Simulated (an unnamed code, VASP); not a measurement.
One calculation of BaTiO3, two programs

Contents of POSCAR:

```
BaTiO3
1.0
    2.8276681575      1.6325549719      2.3177316080
   -2.8276681575      1.6325549719      2.3177316080
    0.0000000000     -3.2651099438      2.3177316080
Ba Ti O
1 1 3
Direct
    0.0000000000      0.0000000000      0.0000000000
    0.5140000000      0.5140000000      0.5140000000
    0.4916000000      0.4916000000      0.9815000000
    0.4916000000      0.9815000000      0.4916000000
    0.9815000000      0.4916000000      0.4916000000
```

Contents of INCAR.step1:

```
SYSTEM = BaTiO3
  ALGO = Normal
  EDIFF = 1E-4
  ENCUT = 520
  GGA = PE
  ISMEAR = 1
  LASPH = .True.
  LCHARG = .False.
  LREAL = .False.
  LWAVE = .True.
  NBANDS = 28
  NELM = 60
  PREC = Accurate
  SIGMA = 0.29
```

INCAR.step2

```
SYSTEM = BaTiO3
  ALGO = Normal
  EDIFF = 1E-7
  ENCUT = 520
  ISIF = 2
  ISMEAR = 1
  ISTART = 1
  LASPH = .True.
  LCHARG = .False.
  LMIXTAU = .True.
  LREAL = .False.
  LWAVE = .False.
  METAGGA = R2SCAN
  NBANDS = 28
  NELM = 60
  PREC = Accurate
  SIGMA = 0.29
```

KPOINTS

```
k-points
0
Gamma
  6 6 6
  0 0 0
```

Input for the unnamed code:

```yaml
crystal:
  lattice:
    - [2.8276681575, 1.6325549719, 2.317731608]
    - [-2.8276681575, 1.6325549719, 2.317731608]
    - [0.0, -3.2651099438, 2.317731608]
  atoms:
    - { symbol: Ba, position: [0.0, 0.0, 0.0] }
    - { symbol: Ti, position: [0.514, 0.514, 0.514] }
    - { symbol: O, position: [0.4916, 0.4916, 0.9815] }
    - { symbol: O, position: [0.4916, 0.9815, 0.4916] }
    - { symbol: O, position: [0.9815, 0.4916, 0.4916] }
basis:
  ecutwfc: 500
kpoints:
  mp_grid: { grid: [6, 6, 6] }
hamiltonian:
  xc: r2scan
scf:
  occupations: { method: cold, width: 0.29 }
output:
  forces: true
  stress: true
  eigenvalues: true
```

Alike in both runs: task single point; functional r2SCAN; k mesh 6 × 6 × 6; no spin polarisation.

```csv
,VASP,unnamed code
version,VASP 6.6.1,unnamed code
potentials or method,"VASP PAW PBE potentials, release 64 (Ba_sv, Ti_sv, O)","scalar-relativistic, plane waves, PAW"
plane-wave cutoff (eV),520,500
occupations,"methfessel-paxton of order 1, width 0.29 eV","cold, width 0.29 eV"
valence electrons in the cell,40,40
```

VASP gave:

```
gap on the k mesh at the Fermi level (eV)                     : 2.75
least direct gap on the mesh (eV)                             : 3.14
pressure (GPa)                                                : 3.9
traceless stress, the component that is largest in VASP (GPa) : -0.18
rms of the force components (eV/Å)                            : 0.094
```

Estimate the unnamed code's values.

gap on the k mesh at the Fermi level (eV): 2.77; least direct gap on the mesh (eV): 3.13; pressure (GPa): 1.9; traceless stress, the component that is largest in VASP (GPa): -0.11; rms of the force components (eV/Å): 0.053.

VASP's potentials were made for PBE, not for r2SCAN. Atom by atom the forces differ by 0.060 eV/Å (rms over components).

Neither program's run includes spin-orbit coupling.

Run times:

- unnamed code: 19 s of wall time on 1 thread of an Intel Xeon Platinum 8259CL (Skylake/Cascade Lake), started by `dft run input.yaml --threads 1 --pin off --max-ram 2560MiB --backend cpu --events-out ev --progress --plain --runs-dir out`.

Each time is that of a single run on a host shared with other jobs, which can slow it. A run may also have computed things that aren't shown. The unnamed code was a development build. These times show the scale of the cost.
